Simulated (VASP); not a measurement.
# NbTe4Mo in VASP: relaxation of cell and atoms with PBE

Aim: the relaxation of cell and atoms of NbTe4Mo with PBE.

All numbers are computed with VASP 6.6.1; they aren't measurements. Logs are shortened: lines on timing, memory, paths and dates and some standing lists are left out, and cuts for length are marked.

### 1 The cell of the first run

The cell holds a slab with vacuum, 6 atoms: a = 2.725 Å, b = 2.725 Å, c = 26.822 Å, α = 90.00°, β = 90.00°, γ = 120.00°.

### 2 Relaxation of cell and atoms, PBE

Input file INCAR:

```
SYSTEM = NbTe4Mo
PREC = Accurate
ENCUT = 590
EDIFF = 1E-7
ISMEAR = 0
SIGMA = 0.1
LREAL = .False.
LASPH = .True.
NELM = 300
ALGO = All
ISIF = 3
LWAVE = .False.
LCHARG = .False.
GGA = PE
IBRION = 2
NSW = 90
EDIFFG = -0.04
GGA_COMPAT = .False.
NELMIN = 4
ISEARCH = 1
KPAR = 4
```

Input file KPOINTS:

```
Automatic mesh
0
Gamma
  6 6 1
  0 0 0
```

Input file POSCAR:

```
NbTe4Mo
1.0
    2.7246194800      0.0000000000      0.0000000000
   -1.3623097400      2.3595896900      0.0000000000
    0.0000000000      0.0000000000     26.8220595700
Nb Te Mo
1 4 1
Direct
    0.0000000000      0.0000000000      0.0000000000
    0.3333333300      0.6666666700      0.4489277300
    0.3333333300      0.6666666700      0.9489277300
    0.3333333300      0.6666666700      0.0510722700
    0.3333333300      0.6666666700      0.5510722700
    0.0000000000      0.0000000000      0.5000000000
```

Potentials or basis: VASP PAW PBE potentials, release 64 (Nb_sv, Te, Mo_sv).

The run is started by

```sh
$ cat potpaw_PBE.64/Nb_sv/POTCAR potpaw_PBE.64/Te/POTCAR potpaw_PBE.64/Mo_sv/POTCAR > POTCAR
$ mpirun -np 4 vasp_std > vasp.out
```

OUTCAR:

```text
SYSTEM = NbTe4Mo
   PREC = Accurate
   ENCUT = 590
   EDIFF = 1E-7
   ISMEAR = 0
   LREAL = .False.
   LASPH = .True.
   NELM = 300
   ISIF = 3
   GGA = PE
   IBRION = 2
   NSW = 90
   EDIFFG = -0.04
   NELMIN = 4

 ion  position               nearest neighbor table
   1  0.000  0.000  0.000-   3 2.09   4 2.09   3 2.09   4 2.09   3 2.09   4 2.09
   2  0.333  0.667  0.449-   6 2.09   6 2.09   6 2.09   5 2.74   6 3.43   6 3.43   6 3.43
   3  0.333  0.667  0.949-   1 2.09   1 2.09   1 2.09   4 2.74
   4  0.333  0.667  0.051-   1 2.09   1 2.09   1 2.09   3 2.74
   5  0.333  0.667  0.551-   6 2.09   6 2.09   6 2.09   2 2.74   6 3.43   6 3.43   6 3.43
   6  0.000  0.000  0.500-   2 2.09   5 2.09   2 2.09   5 2.09   2 2.09   5 2.09   2 3.43   5 3.43
                             2 3.43   5 3.43   2 3.43   5 3.43

  LATTYP: Found a hexagonal cell.
 ALAT       =     2.7246194800
 C/A-ratio  =     9.8443323065

  Lattice vectors:

 A1 = (   2.7246194800,   0.0000000000,   0.0000000000)
 A2 = (  -1.3623097400,   2.3595896900,   0.0000000000)
 A3 = (   0.0000000000,   0.0000000000,  26.8220595700)

Analysis of symmetry for initial positions (statically):
=====================================================================
 Subroutine PRICEL returns:
 Original cell was already a primitive cell.

 Routine SETGRP: Setting up the symmetry group for a
 hexagonal supercell.

 Subroutine GETGRP returns: Found 12 space group operations
 (whereof 12 operations were pure point group operations)
 out of a pool of 24 trial point group operations.

The static configuration has the point symmetry D_3h.

Analysis of symmetry for dynamics (positions and initial velocities):
=====================================================================
 Subroutine PRICEL returns:
 Original cell was already a primitive cell.

 Routine SETGRP: Setting up the symmetry group for a
 hexagonal supercell.

 Subroutine GETGRP returns: Found 12 space group operations
 (whereof 12 operations were pure point group operations)
 out of a pool of 24 trial point group operations.

The dynamic configuration has the point symmetry D_3h.

 Subroutine INISYM returns: Found 12 space group operations
 (whereof 12 operations are pure point group operations),
 and found     1 'primitive' translations

[... 105 lines left out ...]
  volume/ion in A,a.u.               =      28.74       193.95
  Fermi-wavevector in a.u.,A,eV,Ry     =   1.090737  2.061194 16.186951  1.189707
  Thomas-Fermi vector in A             =   2.226968
   LORBIT       =      0    0 simple, 1 ext, 2 COOP (PROOUT), +10 PAW based schemes
   GGA     = PE    functional components
   LHFCALC =     F    Hartree Fock is set to
   AEXX    =    0.0000 exact exchange contribution
   IVDW    =     0    specifies the selected vdW correction
   LEPSILON=     F    determine dielectric tensor
   LRPA    =     F    only Hartree local field effects (RPA)
 conjugate gradient relaxation of ions
 non-spin polarized calculation
 Gauss-broadening in eV      SIGMA  =   0.10
  energy-cutoff  :      590.00
  volume of cell :      172.44
 maximum number of plane-waves:      5711
 NGX is ok and might be reduce to    24

--------------------------------------- Ionic step        1  -------------------------------------------

 number of electron      50.9999998 magnetization

 Free energy of the ion-electron system (eV)
  ---------------------------------------------------
  ext. energy  EPLUGINS =         0.00000000
  ---------------------------------------------------
  free energy    TOTEN  =        23.94740482 eV

  energy without entropy =       23.96527776  energy(sigma->0) =       23.95634129

 E-fermi :   6.9157     XC(G=0):  -7.0760

 val. band max:        6.8518376529   @ k =   0.3333  -0.0000   0.0000
 cond. band min:       6.9538808955   @ k =   0.5000   0.0000   0.0000
 fundamental gap:      0.1020432426
 Fermi energy:         6.9157031676
[... 268 lines left out ...]
--------------------------------------- Ionic step        2  -------------------------------------------

 number of electron      51.0000141 magnetization

------------------------ aborting loop EDIFF was not reached (unconverged)  ----------------------------

  FORCE on cell =-STRESS in cart. coord.  units (eV):
  Direction    XX          YY          ZZ          XY          YZ          ZX
  --------------------------------------------------------------------------------------
  -------------------------------------------------------------------------------------
  Total     -470.1331979   -470.1332019   -470.0386307      0.0000000      0.0000000      0.0000000
  in kB     -284.1443098   -284.1443123   -284.0871543      0.0000000      0.0000000      0.0000000
  external PRESSURE =    -284.1252588 kB  Pullay stress =       0.0000000 kB
[... 27 lines left out ...]
--------------------------------------- Ionic step        3  -------------------------------------------

 number of electron      50.9999953 magnetization

------------------------ aborting loop EDIFF was not reached (unconverged)  ----------------------------

  FORCE on cell =-STRESS in cart. coord.  units (eV):
  Direction    XX          YY          ZZ          XY          YZ          ZX
  --------------------------------------------------------------------------------------
  -------------------------------------------------------------------------------------
  Total      -35.1070212    -35.1070215    -29.8416255      0.0000000      0.0000000     -0.0000000
  in kB      -62.2331616    -62.2331621    -52.8993528      0.0000000      0.0000000     -0.0000000
  external PRESSURE =     -59.1218921 kB  Pullay stress =       0.0000000 kB
[... 262 lines left out ...]
     29      -1.2565      0.43901
     30      -1.0005      0.01064

[... ionic steps 4 to 18 ...]

--------------------------------------- Ionic step       19  -------------------------------------------

 number of electron      50.9999993 magnetization

------------------------ aborting loop because EDIFF is reached ----------------------------------------
[... 75 lines left out ...]
--------------------------------------- Ionic step       21  -------------------------------------------

 number of electron      50.9999993 magnetization

 Free energy of the ion-electron system (eV)
  ---------------------------------------------------
  ext. energy  EPLUGINS =         0.00000000
  ---------------------------------------------------
  free energy    TOTEN  =       -35.72193322 eV

  energy without entropy =      -35.70117749  energy(sigma->0) =      -35.71155536

 E-fermi :   2.7692     XC(G=0):  -7.0751

 val. band max:        2.7433275195   @ k =   0.1667  -0.0000   0.0000
 cond. band min:       2.8223556899   @ k =   0.0000   0.0000   0.0000
 fundamental gap:      0.0790281703
 Fermi energy:         2.7691543287
[... 262 lines left out ...]
  FREE ENERGIE OF THE ION-ELECTRON SYSTEM (eV)
  ---------------------------------------------------
  free  energy   TOTEN  =       -35.7219332246 eV

  energy  without entropy=      -35.7011784576  energy(sigma->0) =      -35.71155584

 reached required accuracy - stopping structural energy minimisation
```

OSZICAR:

```text
N       E                     dE             d eps       ncg     rms           ort
DAV:   1     0.681418135978E+03    0.68142E+03   -0.28949E+04   210   0.172E+03
DAV:   2     0.631014306500E+02   -0.61832E+03   -0.60289E+03   210   0.495E+02
DAV:   3     0.203943849876E+02   -0.42707E+02   -0.42153E+02   210   0.117E+02
DAV:   4     0.176074126470E+02   -0.27870E+01   -0.27700E+01   210   0.281E+01
[... 644 lines left out ...]
CGA: 288    -0.417730721631E+01   -0.12228E-03   -0.12221E-03   210   0.106E+00  -0.382E-04
SDA: 289    -0.418195773619E+01   -0.46505E-02   -0.46274E-02   210   0.361E+01   0.890E-03
CGA: 290    -0.418608170952E+01   -0.41240E-02   -0.41242E-02   210   0.659E-01   0.375E-03
CGA: 291    -0.418712026637E+01   -0.10386E-02   -0.10391E-02   210   0.145E-01  -0.679E-04
SDA: 292    -0.418988841904E+01   -0.27682E-02   -0.27425E-
```

It took 48 min on 4 MPI ranks of AMD EPYC 9R45 (Zen 5), shared host; peak memory 0.38 GiB.

What came out:

```yaml
Free_energy: -35.7219 eV
Relaxed_cell: a = 3.606 Å, b = 3.606 Å, c = 22.752 Å, α = 90.00°, β = 90.00°, γ = 120.00°
Space_group_after_relaxing_to_0.1_Å: P-6m2 (No. 187)
Largest_force_after_relaxing: 0.030 eV/Å
Band_gap_on_the_k_mesh: zero (an odd number of electrons rules out a gap without spin polarisation)
```

Forces in eV/Å, atoms in the order of the input:
```
Nb   0.000  0.000  0.000
Te   0.000  0.000  0.030
Te   0.000  0.000 -0.010
Te   0.000  0.000  0.010
Te   0.000  0.000 -0.030
Mo   0.000  0.000  0.000
```

Final structure:
```
CELL_PARAMETERS angstrom
3.60640 0.00000 0.00000
-1.80320 3.12323 0.00000
0.00000 0.00000 22.75248
ATOMIC_POSITIONS crystal
Nb 0.00000 0.00000 0.00000
Te 0.33333 0.66667 0.42118
Te 0.33333 0.66667 0.91739
Te 0.33333 0.66667 0.08261
Te 0.33333 0.66667 0.57882
Mo 0.00000 0.00000 0.50000
```

Levels at points of the mesh, in eV from the Fermi level:
```
           k point  band 22  band 23  band 24  band 25  band 26  band 27  band 28  band 29  band 30
(0.00, 0.00, 0.00)    -1.05    -0.43    -0.26    -0.26     0.05     2.79     2.79     3.07     3.87
(0.50, 0.00, 0.00)    -1.45    -0.79    -0.54    -0.39    -0.13     1.18     1.52     2.50     3.11
```

Caveat: the k points lie up to 0.34 Å⁻¹ apart in the final cell, too coarse for converged energies and pressures of a metal; there is no dipole correction, which matters where the two faces differ; the relaxation moved the vacuum too, so the length across it says nothing of the material; spin-orbit coupling is left out, which moves the levels of the heavy elements; an odd number of electrons without spin polarisation forces a metal; a magnetic or distorted state may lie lower.

The gap in the log of VASP goes by the Fermi energy; the results here count the filled bands.